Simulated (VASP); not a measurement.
# La in VASP: single point with PBEsol

Aim: the single point of La with PBEsol.

All numbers are computed with VASP 6.6.1; they aren't measurements. Logs are shortened: lines on timing, memory, paths and dates and some standing lists are left out, and cuts for length are marked.

## 1. The cell of the first run

The cell holds a sublattice, 1 atom: a = 3.800 Å, b = 3.800 Å, c = 6.128 Å, α = 108.07°, β = 108.07°, γ = 90.00°.

## 2. Single point, PBEsol

Input file INCAR:

```
SYSTEM = La
ALGO = Normal
EDIFF = 1E-6
ENCUT = 400
GGA = PS
GGA_COMPAT = .FALSE.
ISIF = 2
ISMEAR = 0
LASPH = .TRUE.
LCHARG = .FALSE.
LMAXMIX = 6
LREAL = .FALSE.
LWAVE = .FALSE.
NBANDS = 12
NELM = 200
PREC = Accurate
SIGMA = 0.1
```

Input file KPOINTS:

```
k-points
0
G
  10 10 10
  0 0 0
```

Input file POSCAR:

```
La
1.0
    0.0000000000     -3.8003786470      0.0000000000
    3.8003786470      0.0000000000      0.0000000000
   -1.9001893235      1.9001893235      5.5070500327
La
1
Direct
    0.0000000000      0.0000000000      0.0000000000
```

Potentials or basis: VASP PAW PBE potentials, release 64 (La).

Started as:

```console
$ cat potpaw_PBE.64/La/POTCAR > POTCAR
$ mpirun -np 1 vasp_std > vasp.out
```

OUTCAR:

```text
SYSTEM = La
   EDIFF = 1E-6
   ENCUT = 400
   GGA = PS
   ISIF = 2
   ISMEAR = 0
   LASPH = .TRUE.
   LREAL = .FALSE.
   NELM = 200
   PREC = Accurate

 ion  position               nearest neighbor table
   1  0.000  0.000  0.000-

  LATTYP: Found a body centered tetragonal cell.
 ALAT       =     3.8003786470
 C/A-ratio  =     2.8981586017

  Lattice vectors:

 A1 = (  -1.9001893235,  -1.9001893235,  -5.5070500327)
 A2 = (   1.9001893235,   1.9001893235,  -5.5070500327)
 A3 = (   1.9001893235,  -1.9001893235,   5.5070500327)

Analysis of symmetry for initial positions (statically):
=====================================================================
 Subroutine PRICEL returns:
 Original cell was already a primitive cell.

 Routine SETGRP: Setting up the symmetry group for a
 body centered tetragonal supercell.

 Subroutine GETGRP returns: Found 16 space group operations
 (whereof 16 operations were pure point group operations)
 out of a pool of 16 trial point group operations.

The static configuration has the point symmetry D_4h.

Analysis of symmetry for dynamics (positions and initial velocities):
=====================================================================
 Subroutine PRICEL returns:
 Original cell was already a primitive cell.

 Routine SETGRP: Setting up the symmetry group for a
 body centered tetragonal supercell.

 Subroutine GETGRP returns: Found 16 space group operations
 (whereof 16 operations were pure point group operations)
 out of a pool of 16 trial point group operations.

The dynamic configuration has the point symmetry D_4h.

 Subroutine INISYM returns: Found 16 space group operations
 (whereof 16 operations are pure point group operations),
 and found     1 'primitive' translations

----------------------------------------------------------------------------------------

                                     Primitive cell

  volume of cell :      79.5377

  direct lattice vectors                    reciprocal lattice vectors
     0.000000000 -3.800378647  0.000000000     0.000000000 -0.263131675  0.090792711
     3.800378647  0.000000000  0.000000000     0.263131675  0.000000000  0.090792711
    -1.900189324  1.900189324  5.507050033     0.000000000  0.000000000  0.181585421

  length of vectors
     3.800378647  3.800378647  6.127727066     0.278355160  0.278355160  0.181585421

  position of ions in fractional coordinates (direct lattice)
     0.000000000  0.000000000  0.000000000

  ion indices of the primitive-cell ions
   primitive index   ion index
                 1           1

----------------------------------------------------------------------------------------

 KPOINTS: k-points

Automatic generation of k-mesh.
 Grid dimensions read from file:
 generate k-points for:   10   10   10

 Generating k-lattice:

  Cartesian coordinates                     Fractional coordinates (reciprocal lattice)
     0.000000000 -0.026313168  0.009079271     0.100000000  0.000000000 -0.000000000
     0.026313168  0.000000000  0.009079271     0.000000000  0.100000000 -0.000000000
     0.000000000  0.000000000  0.018158542     0.000000000  0.000000000  0.100000000

  Length of vectors
     0.027835516  0.027835516  0.018158542

  Shift w.r.t. Gamma in fractional coordinates (k-lattice)
     0.000000000  0.000000000  0.000000000

 Subroutine IBZKPT returns following result:
 ===========================================

 Found    102 irreducible k-points:

 Following reciprocal coordinates:
            Coordinates               Weight
  0.000000  0.000000  0.000000      1.000000
  0.100000  0.000000  0.000000      8.000000
  0.200000  0.000000  0.000000      8.000000
  0.300000  0.000000 -0.000000      8.000000
  0.400000  0.000000  0.000000      8.000000
  0.500000  0.000000 -0.000000      4.000000
[... 16 lines left out ...]
  0.300000  0.300000 -0.000000      8.000000
  0.400000  0.300000  0.000000     16.000000
 [... further k-points ...]
   k-points           NKPTS =    102   k-points in BZ     NKDIM =    102   number of bands    NBANDS=     12
   number of dos      NEDOS =    301   number of ions     NIONS =      1
   total plane-waves  NPLWV =  31360
   dimension x,y,z NGX =    28 NGY =   28 NGZ =   40
   dimension x,y,z NGXF=    56 NGYF=   56 NGZF=   80
   ions per type =               1
   NGX,Y,Z   is equivalent  to a cutoff of  12.25, 12.25, 10.85 a.u.
   NGXF,Y,Z  is equivalent  to a cutoff of  24.50, 24.50, 21.70 a.u.
 SYSTEM =  La
   PREC   = accura    normal or accurate (medium, high low for compatibility)
   ISTART =      0    job   : 0-new  1-cont  2-samecut
   ICHARG =      2    charge: 1-file 2-atom 10-const
   ISPIN  =      1    spin polarized calculation?
   LNONCOLLINEAR =      F non collinear calculations
   LSORBIT =      F    spin-orbit coupling
   LASPH  =      T    aspherical Exc in radial PAW
   ENCUT  =  400.0 eV  29.40 Ry    5.42 a.u.   6.20  6.20  9.99*2*pi/ulx,y,z
   NELM   =    200;   NELMIN=  2; NELMDL= -5     # of ELM steps
   EDIFF  = 0.1E-05   stopping-criterion for ELM
   LREAL  =      F    real-space projection
   EDIFFG = 0.1E-04   stopping-criterion for IOM
   NSW    =      0    number of steps for IOM
   IBRION =     -1    ionic relax: 0-MD 1-quasi-New 2-CG
   NFREE  =      0    steps in history (QN), initial steepest desc. (CG)
   ISIF   =      2    stress and relaxation
   ISYM   =      2    0-nonsym 1-usesym 2-fastsym
   POTIM  = 0.5000    time-step for ionic-motion
   TEBEG  =    0.0;   TEEND  =   0.0 temperature during run
   PSTRESS=    0.0 pullay stress
   NELECT =      11.0000    total number of electrons
   NUPDOWN=      -1.0000    fix difference up-down
   EMIN   =  10.00;   EMAX   =-10.00  energy-range for DOS
   EFERMI =   0.00;   METHOD = LEGACY
   ISMEAR =     0;   SIGMA  =   0.10  broadening in eV -4-tet -1-fermi 0-gaus
   EFERMI_NEDOS =   21; number of points for ismear=-14 and -15
   IALGO  =     38    algorithm
   IMIX   =      4    mixing-type and parameters
     AMIX     =   0.40;   BMIX     =  1.00
     AMIX_MAG =   1.60;   BMIX_MAG =  1.00
  volume/ion in A,a.u.               =      79.54       536.75
  Fermi-wavevector in a.u.,A,eV,Ry     =   0.846606  1.599854  9.751869  0.716742
  Thomas-Fermi vector in A             =   1.961980
   LORBIT       =      0    0 simple, 1 ext, 2 COOP (PROOUT), +10 PAW based schemes
   GGA     = PS    functional components
   LHFCALC =     F    Hartree Fock is set to
   AEXX    =    0.0000 exact exchange contribution
   IVDW    =     0    specifies the selected vdW correction
   LEPSILON=     F    determine dielectric tensor
   LRPA    =     F    only Hartree local field effects (RPA)
 non-spin polarized calculation
 Gauss-broadening in eV      SIGMA  =   0.10
  energy-cutoff  :      400.00
  volume of cell :       79.54
 maximum number of plane-waves:      1466
 NGX is ok and might be reduce to    28

 number of electron      11.0000001 magnetization

 Free energy of the ion-electron system (eV)
  ---------------------------------------------------
  ext. energy  EPLUGINS =         0.00000000
  ---------------------------------------------------
  free energy    TOTEN  =        -3.61863555 eV

  energy without entropy =       -3.59395383  energy(sigma->0) =       -3.60629469

 E-fermi :   2.1965     XC(G=0):  -6.7684

 val. band max:        2.1838317510   @ k =  -0.4000   0.1000  -0.0000
 cond. band min:       2.2007879297   @ k =   0.2000   0.1000   0.0000
 fundamental gap:      0.0169561787
 Fermi energy:         2.1964753261

 k-point     1 :       0.0000    0.0000    0.0000
  band No.  band energies     occupation
      1     -31.6632      2.00000
      2     -15.3841      2.00000
      3     -14.8484      2.00000
      4     -14.8484      2.00000
      5      -0.1703      2.00000
      6       1.7222      2.00000
      7       2.0400      1.97306
      8       2.8843      0.00000
      9       2.9328      0.00000
     10       3.1001      0.00000
     11       3.1003      0.00000
     12       3.2133      0.00000

 k-point     2 :       0.1000    0.0000    0.0000
  band No.  band energies     occupation
      1     -31.6584      2.00000
      2     -15.3781      2.00000
      3     -14.9109      2.00000
      4     -14.8432      2.00000
      5      -0.0002      2.00000
      6       1.8371      2.00000
      7       2.1353      1.61303
      8       2.8726      0.00000
      9       2.9307      0.00000
     10       3.0941      0.00000
     11       3.1081      0.00000
     12       3.2138      0.00000

 k-point     3 :       0.2000    0.0000    0.0000
  band No.  band energies     occupation
      1     -31.6457      2.00000
      2     -15.3622      2.00000
      3     -15.0701      2.00000
      4     -14.8295      2.00000
      5       0.4434      2.00000
      6       2.0739      1.91697
      7       2.4514      0.00031
      8       2.8106      0.00000
      9       2.9336      0.00000
     10       3.0668      0.00000
     11       3.1267      0.00000
     12       3.1750      0.00000

 k-point     4 :       0.3000    0.0000   -0.0000
  band No.  band energies     occupation
      1     -31.6299      2.00000
      2     -15.3425      2.00000
      3     -15.2591      2.00000
      4     -14.8125      2.00000
      5       0.9996      2.00000
      6       2.2179      0.76160
      7       2.6680      0.00000
      8       2.8545      0.00000
      9       2.9432      0.00000
     10       3.0082      0.00000
     11       3.1469      0.00000
     12       3.1517      0.00000

 k-point     5 :       0.4000    0.0000    0.0000
  band No.  band energies     occupation
      1     -31.6171      2.00000
      2     -15.4063      2.00000
      3     -15.3264      2.00000
      4     -14.7986      2.00000
      5       1.4667      2.00000
      6       2.0702      1.92585
      7       2.8887      0.00000
      8       2.9317      0.00000
      9       2.9520      0.00000
     10       3.0294      0.00000
     11       3.1341      0.00000
     12       3.1609      0.00000
[... 228 lines left out ...]
      1     -31.6127      2.00000
      2     -15.3197      2.00000
      3     -15.2344      2.00000
      4     -15.0275      2.00000
      5       1.4939      2.00000
      6       2.6124      0.00000
      7       2.7376      0.00000
      8       2.8043      0.00000
      9       2.9051      0.00000
     10       2.9244      0.00000
     11       3.1155      0.00000
     12       3.1335      0.00000

 k-point    22 :      -0.2000    0.2000    0.0000
  band No.  band energies     occupation
      1     -31.6283      2.00000
      2     -15.3394      2.00000
      3     -15.0550      2.00000
      4     -15.0406      2.00000
      5       0.9858      2.00000
      6       2.5527      0.00000
      7       2.6143      0.00000
      8       2.7928      0.00000
      9       2.8953      0.00000
     10       2.9828      0.00000
     11       3.1190      0.00000
     12       3.1370      0.00000

 k-point    23 :       0.3000    0.3000   -0.0000
  band No.  band energies     occupation
      1     -31.5971      2.00000
      2     -15.3019      2.00000
      3     -15.2183      2.00000
      4     -15.2053      2.00000
      5       1.8998      1.99997
      6       2.3544      0.02550
      7       2.9090      0.00000
      8       2.9120      0.00000
      9       2.9325      0.00000
     10       3.0541      0.00000
     11       3.0969      0.00000
     12       3.1282      0.00000

 k-point    24 :       0.4000    0.3000    0.0000
  band No.  band energies     occupation
      1     -31.5845      2.00000
      2     -15.3554      2.00000
      3     -15.2855      2.00000
      4     -15.1934      2.00000
      5       1.7912      2.00000
      6       2.3229      0.07371
      7       2.9294      0.00000
      8       2.9352      0.00000
      9       2.9666      0.00000
     10       3.0779      0.00000
     11       3.1428      0.00000
     12       3.1493      0.00000

 [... further k-points ...]

------------------------ aborting loop because EDIFF is reached ----------------------------------------

  FORCE on cell =-STRESS in cart. coord.  units (eV):
  Direction    XX          YY          ZZ          XY          YZ          ZX
  --------------------------------------------------------------------------------------
  -------------------------------------------------------------------------------------
  Total       -2.2643783     -2.2643783     -1.7298384      0.0000000      0.0000000     -0.0000000
  in kB      -45.6128069    -45.6128069    -34.8452316      0.0000000      0.0000000     -0.0000000
  external PRESSURE =     -42.0236151 kB  Pullay stress =       0.0000000 kB

 VOLUME and BASIS-vectors are now :
 -----------------------------------------------------------------------------
  energy-cutoff  :      400.00
  volume of cell :       79.54
      direct lattice vectors                 reciprocal lattice vectors
     0.000000000 -3.800378647  0.000000000     0.000000000 -0.263131675  0.090792711
     3.800378647  0.000000000  0.000000000     0.263131675  0.000000000  0.090792711
    -1.900189324  1.900189324  5.507050033     0.000000000  0.000000000  0.181585421

 POSITION                                       TOTAL-FORCE (eV/Angst)
 -----------------------------------------------------------------------------------
      0.00000      0.00000      0.00000         0.000000     -0.000000      0.000000
 -----------------------------------------------------------------------------------
    total drift:                                0.000000      0.000000     -0.000000

  FREE ENERGIE OF THE ION-ELECTRON SYSTEM (eV)
  ---------------------------------------------------
  free  energy   TOTEN  =        -3.6186355477 eV

  energy  without entropy=       -3.5939538324  energy(sigma->0) =       -3.60629469
```

Run time: 61 s. Hardware: 1 thread of Intel Xeon 8481C, shared host; peak memory 0.24 GiB.

What came out:

```yaml
Free_energy: -3.6186 eV
Pressure: -4.2 GPa
Band_gap_on_the_k_mesh: zero (an odd number of electrons rules out a gap without spin polarisation)
```

Levels at points of the mesh, in eV from the Fermi level:
| k point | band 1 | band 2 | band 3 | band 4 | band 5 | band 6 | band 7 | band 8 | band 9 | band 10 |
| --- | --- | --- | --- | --- | --- | --- | --- | --- | --- | --- |
| (0.00, 0.00, 0.00) | -33.86 | -17.58 | -17.04 | -17.04 | -2.37 | -0.47 | -0.16 | 0.69 | 0.74 | 0.90 |
| (0.50, 0.00, 0.00) | -33.81 | -17.66 | -17.52 | -16.99 | -0.56 | -0.20 | 0.67 | 0.74 | 0.76 | 0.93 |
| (0.50, 0.50, 0.00) | -33.76 | -17.58 | -17.58 | -17.45 | -1.00 | 0.41 | 0.76 | 0.76 | 0.78 | 0.86 |
| (0.00, 0.00, 0.50) | -33.86 | -17.59 | -17.05 | -17.05 | -1.84 | -0.50 | -0.02 | 0.75 | 0.79 | 0.90 |

Caveat: the PAW data sets were made with another functional, which shifts forces and pressure a little; spin-orbit coupling is left out, which moves the levels of the heavy elements.
